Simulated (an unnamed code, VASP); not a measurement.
## LaFeO2 in VASP and in the unnamed code

```
CELL_PARAMETERS angstrom
4.08404 -0.01166 0.01062
-0.01166 4.06280 0.01345
0.00924 0.01171 3.53270
ATOMIC_POSITIONS crystal
La 0.49226 0.46457 0.55329
Fe 0.00214 0.98149 0.05035
O 0.52745 0.97796 0.98445
O 0.04569 0.47711 0.02565
```

Alike in both runs: task single point; functional r2SCAN; k mesh 5 × 5 × 5; no spin polarisation; Hubbard terms Fe d U = 2.59 eV, J = 0.56 eV.

|  | VASP | unnamed code |
| --- | --- | --- |
| version | VASP 6.6.1 | unnamed code |
| potentials or method | VASP PAW PBE potentials, release 64 (La, Fe_sv, O), cutoff 660 eV | PAW plane waves |
| occupations | fermi-dirac, width 0.1 eV | fermi-dirac |
| valence electrons in the cell | 39 | 39 |

|  | VASP | unnamed code | unnamed code less VASP |
| --- | --- | --- | --- |
| pressure (GPa) | -14.9 | -13.2 | +1.71 |
| traceless stress, the component that is largest in VASP (GPa) | 2.23 | 1.19 | -1.042 |
| rms of the force components (eV/Å) | 0.483 | 0.467 | -0.0157 |

VASP's potentials were made for PBE, not for r2SCAN. The programs project onto different local orbitals, so the same U acts differently, and such runs can settle in different states. Atom by atom the forces differ by 0.031 eV/Å (rms over components). The unnamed code's warnings: filled band counts differ across k points.

Spin-orbit coupling is off throughout.
